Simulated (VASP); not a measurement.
# Cu (Fm-3m) in VASP: single point with LDA

Aim: the single point of Cu with LDA.

All numbers are computed with VASP 6.6.1; they aren't measurements. Logs are shortened: lines on timing, memory, paths and dates and some standing lists are left out, and cuts for length are marked.

**1. The cell of the first run**

It takes space group Fm-3m (No. 225, cubic). The conventional cell has a = 3.518 Å, b = 3.518 Å, c = 3.518 Å, α = 90.00°, β = 90.00°, γ = 90.00°. Within 3.3 Å of Cu (site symmetry m-3m) lie 12 Cu at 2.49 Å.

**2. Single point, LDA**

File INCAR:

```
  PREC = Accurate
  ENCUT = 600
  EDIFF = 1E-6
  ISMEAR = -1
  SIGMA = 0.05
  LREAL = F
  LASPH = T
  NELM = 120
  ALGO = Normal
  ISIF = 2
  LWAVE = F
  LCHARG = T
  LELF = T
  LVHAR = T
  NBANDS = 12
  GGA_COMPAT = F
```

File KPOINTS:

```
regular mesh
0
Gamma
  12 12 12
```

File POSCAR:

```
Cu
1.0
    2.4874368166      0.0000000000      0.0000000000
    1.2437184083      2.1541834734      0.0000000000
    1.2437184083      0.7180611578      2.0309836560
Cu
1
Direct
    0.0000000000      0.0000000000      0.0000000000
```

Potentials or basis: VASP PAW LDA potentials, release 64 (Cu).

Run with:

```console
> cat potpaw_LDA.64/Cu/POTCAR > POTCAR
> mpirun -np 1 vasp_std > vasp.out
```

OUTCAR:

```text
PREC = Accurate
   ENCUT = 600
   EDIFF = 1E-6
   ISMEAR = -1
   LREAL = F
   LASPH = T
   NELM = 120
   ISIF = 2

 ion  position               nearest neighbor table
   1  0.000  0.000  0.000-

  LATTYP: Found a face centered cubic cell.
 ALAT       =     3.5177668815

  Lattice vectors:

 A1 = (   2.4874368166,   0.0000000000,   0.0000000000)
 A2 = (   1.2437184083,   2.1541834734,   0.0000000000)
 A3 = (   1.2437184083,   0.7180611578,   2.0309836560)

Analysis of symmetry for initial positions (statically):
=====================================================================
 Subroutine PRICEL returns:
 Original cell was already a primitive cell.

 Routine SETGRP: Setting up the symmetry group for a
 face centered cubic supercell.

 Subroutine GETGRP returns: Found 48 space group operations
 (whereof 48 operations were pure point group operations)
 out of a pool of 48 trial point group operations.

The static configuration has the point symmetry O_h .

Analysis of symmetry for dynamics (positions and initial velocities):
=====================================================================
 Subroutine PRICEL returns:
 Original cell was already a primitive cell.

 Routine SETGRP: Setting up the symmetry group for a
 face centered cubic supercell.

 Subroutine GETGRP returns: Found 48 space group operations
 (whereof 48 operations were pure point group operations)
 out of a pool of 48 trial point group operations.

The dynamic configuration has the point symmetry O_h .

 Subroutine INISYM returns: Found 48 space group operations
 (whereof 48 operations are pure point group operations),
 and found     1 'primitive' translations

----------------------------------------------------------------------------------------

                                     Primitive cell

  volume of cell :      10.8828

  direct lattice vectors                    reciprocal lattice vectors
     2.487436817  0.000000000  0.000000000     0.402020262 -0.232106506 -0.164124085
     1.243718408  2.154183473  0.000000000     0.000000000  0.464213013 -0.164124085
     1.243718408  0.718061158  2.030983656     0.000000000  0.000000000  0.492372254

  length of vectors
     2.487436817  2.487436817  2.487436817     0.492372254  0.492372254  0.492372254

  position of ions in fractional coordinates (direct lattice)
     0.000000000  0.000000000  0.000000000

  ion indices of the primitive-cell ions
   primitive index   ion index
                 1           1

----------------------------------------------------------------------------------------

 KPOINTS: regular mesh

Automatic generation of k-mesh.
 Grid dimensions read from file:
 generate k-points for:   12   12   12

 Generating k-lattice:

  Cartesian coordinates                     Fractional coordinates (reciprocal lattice)
     0.033501688 -0.019342209 -0.013677007     0.083333333  0.000000000  0.000000000
     0.000000000  0.038684418 -0.013677007     0.000000000  0.083333333  0.000000000
     0.000000000  0.000000000  0.041031021     0.000000000  0.000000000  0.083333333

  Length of vectors
     0.041031021  0.041031021  0.041031021

  Shift w.r.t. Gamma in fractional coordinates (k-lattice)
     0.000000000  0.000000000  0.000000000

 Subroutine IBZKPT returns following result:
 ===========================================

 Found     72 irreducible k-points:

 Following reciprocal coordinates:
            Coordinates               Weight
  0.000000  0.000000  0.000000      1.000000
  0.083333 -0.000000  0.000000      8.000000
  0.166667  0.000000  0.000000      8.000000
  0.250000  0.000000  0.000000      8.000000
  0.333333 -0.000000 -0.000000      8.000000
  0.416667 -0.000000  0.000000      8.000000
[... 16 lines left out ...]
  0.500000  0.166667  0.000000     24.000000
 -0.416667  0.166667  0.000000     24.000000
 [... further k-points ...]
   k-points           NKPTS =     72   k-points in BZ     NKDIM =     72   number of bands    NBANDS=     12
   number of dos      NEDOS =    301   number of ions     NIONS =      1
   total plane-waves  NPLWV =   8000
   dimension x,y,z NGX =    20 NGY =   20 NGZ =   20
   dimension x,y,z NGXF=    40 NGYF=   40 NGZF=   40
   ions per type =               1
   NGX,Y,Z   is equivalent  to a cutoff of  13.37, 13.37, 13.37 a.u.
   NGXF,Y,Z  is equivalent  to a cutoff of  26.73, 26.73, 26.73 a.u.
 SYSTEM =  unknown system
   PREC   = accura    normal or accurate (medium, high low for compatibility)
   ISTART =      0    job   : 0-new  1-cont  2-samecut
   ICHARG =      2    charge: 1-file 2-atom 10-const
   ISPIN  =      1    spin polarized calculation?
   LNONCOLLINEAR =      F non collinear calculations
   LSORBIT =      F    spin-orbit coupling
   LASPH  =      T    aspherical Exc in radial PAW
   ENCUT  =  600.0 eV  44.10 Ry    6.64 a.u.   4.97  4.97  4.97*2*pi/ulx,y,z
   NELM   =    120;   NELMIN=  2; NELMDL= -5     # of ELM steps
   EDIFF  = 0.1E-05   stopping-criterion for ELM
   LREAL  =      F    real-space projection
   EDIFFG = 0.1E-04   stopping-criterion for IOM
   NSW    =      0    number of steps for IOM
   IBRION =     -1    ionic relax: 0-MD 1-quasi-New 2-CG
   NFREE  =      0    steps in history (QN), initial steepest desc. (CG)
   ISIF   =      2    stress and relaxation
   ISYM   =      2    0-nonsym 1-usesym 2-fastsym
   POTIM  = 0.5000    time-step for ionic-motion
   TEBEG  =    0.0;   TEEND  =   0.0 temperature during run
   PSTRESS=    0.0 pullay stress
   NELECT =      11.0000    total number of electrons
   NUPDOWN=      -1.0000    fix difference up-down
   EMIN   =  10.00;   EMAX   =-10.00  energy-range for DOS
   EFERMI =   0.00;   METHOD = LEGACY
   ISMEAR =    -1;   SIGMA  =   0.05  broadening in eV -4-tet -1-fermi 0-gaus
   EFERMI_NEDOS =   21; number of points for ismear=-14 and -15
   IALGO  =     38    algorithm
   IMIX   =      4    mixing-type and parameters
     AMIX     =   0.40;   BMIX     =  1.00
     AMIX_MAG =   1.60;   BMIX_MAG =  1.00
  volume/ion in A,a.u.               =      10.88        73.44
  Fermi-wavevector in a.u.,A,eV,Ry     =   1.642954  3.104732 36.726165  2.699297
  Thomas-Fermi vector in A             =   2.733169
   LORBIT       =      0    0 simple, 1 ext, 2 COOP (PROOUT), +10 PAW based schemes
   GGA     = CA    functional components
   LHFCALC =     F    Hartree Fock is set to
   AEXX    =    0.0000 exact exchange contribution
   IVDW    =     0    specifies the selected vdW correction
   LEPSILON=     F    determine dielectric tensor
   LRPA    =     F    only Hartree local field effects (RPA)
 non-spin polarized calculation
  energy-cutoff  :      600.00
  volume of cell :       10.88
 maximum number of plane-waves:       380
   NGX =  9   NGY =  9   NGZ =  9

 number of electron      10.9999998 magnetization

 Free energy of the ion-electron system (eV)
  ---------------------------------------------------
  ext. energy  EPLUGINS =         0.00000000
  ---------------------------------------------------
  free energy    TOTEN  =        -4.70536144 eV

  energy without entropy =       -4.70306722  energy(sigma->0) =       -4.70421433

 E-fermi :   8.3405     XC(G=0): -13.5883

 val. band max:        8.2087452893   @ k =   0.4167   0.4167   0.0000
 cond. band min:       8.3576123803   @ k =   0.5000   0.3333   0.1667
 fundamental gap:      0.1488670910
 Fermi energy:         8.3405024144

 k-point     1 :       0.0000    0.0000    0.0000
  band No.  band energies     occupation
      1      -1.5794      2.00000
      2       5.0669      2.00000
      3       5.0669      2.00000
      4       5.0669      2.00000
      5       6.0178      2.00000
      6       6.0178      2.00000
      7      31.7339      0.00000
      8      34.8590      0.00000
      9      34.8590      0.00000
     10      34.8590      0.00000
     11      37.4764      0.00000
     12      37.4764      0.00000

 k-point     2 :       0.0833   -0.0000    0.0000
  band No.  band energies     occupation
      1      -1.3119      2.00000
      2       5.0069      2.00000
      3       5.1195      2.00000
      4       5.1195      2.00000
      5       5.9976      2.00000
      6       5.9976      2.00000
      7      30.1792      0.00000
      8      32.8449      0.00000
      9      34.1652      0.00000
     10      34.1652      0.00000
     11      38.5129      0.00000
     12      38.5129      0.00000

 k-point     3 :       0.1667    0.0000    0.0000
  band No.  band energies     occupation
      1      -0.5336      2.00000
      2       4.8669      2.00000
      3       5.2250      2.00000
      4       5.2250      2.00000
      5       5.9863      2.00000
      6       5.9863      2.00000
      7      25.8956      0.00000
      8      32.3154      0.00000
      9      33.1743      0.00000
     10      33.1743      0.00000
     11      39.3147      0.00000
     12      39.7853      0.00000
[... 286 lines left out ...]
 k-point    23 :       0.5000    0.1667    0.0000
  band No.  band energies     occupation
      1       3.2708      2.00000
      2       4.6152      2.00000
      3       5.1581      2.00000
      4       5.4023      2.00000
      5       6.6839      2.00000
      6       8.8943      0.00003
      7      13.8169      0.00000
      8      24.9629      0.00000
      9      27.4577      0.00000
     10      29.7451      0.00000
     11      39.9190      0.00000
     12      40.2955      0.00000

 k-point    24 :      -0.4167    0.1667    0.0000
  band No.  band energies     occupation
      1       3.3300      2.00000
      2       4.6676      2.00000
      3       5.2513      2.00000
      4       5.3628      2.00000
      5       6.5487      2.00000
      6       9.4332      0.00000
      7      13.1128      0.00000
      8      23.9266      0.00000
      9      28.5514      0.00000
     10      30.1355      0.00000
     11      38.9978      0.00000
     12      39.7950      0.00000

 [... further k-points ...]

------------------------ aborting loop because EDIFF is reached ----------------------------------------

  FORCE on cell =-STRESS in cart. coord.  units (eV):
  Direction    XX          YY          ZZ          XY          YZ          ZX
  --------------------------------------------------------------------------------------
  -------------------------------------------------------------------------------------
  Total        0.0632868      0.0632868      0.0632868     -0.0000000     -0.0000000     -0.0000000
  in kB        9.3171347      9.3171347      9.3171347     -0.0000000     -0.0000000     -0.0000000
  external PRESSURE =       9.3171347 kB  Pullay stress =       0.0000000 kB

 VOLUME and BASIS-vectors are now :
 -----------------------------------------------------------------------------
  energy-cutoff  :      600.00
  volume of cell :       10.88
      direct lattice vectors                 reciprocal lattice vectors
     2.487436817  0.000000000  0.000000000     0.402020262 -0.232106506 -0.164124085
     1.243718408  2.154183473  0.000000000     0.000000000  0.464213013 -0.164124085
     1.243718408  0.718061158  2.030983656     0.000000000  0.000000000  0.492372254

 POSITION                                       TOTAL-FORCE (eV/Angst)
 -----------------------------------------------------------------------------------
      0.00000      0.00000      0.00000        -0.000000      0.000000      0.000000
 -----------------------------------------------------------------------------------
    total drift:                                0.000000      0.000000     -0.000000

  FREE ENERGIE OF THE ION-ELECTRON SYSTEM (eV)
  ---------------------------------------------------
  free  energy   TOTEN  =        -4.7053614384 eV

  energy  without entropy=       -4.7030672250  energy(sigma->0) =       -4.70421433
```

Wall time 13 s (1 thread of Intel Xeon 8481C, shared host); peak memory 0.12 GiB.

Results:

```
Free energy            : -4.7054 eV
Pressure               : 0.9 GPa
Band gap on the k mesh : zero (an odd number of electrons rules out a gap without spin polarisation)
```

The gap in the log of VASP goes by the Fermi energy; the results here count the filled bands.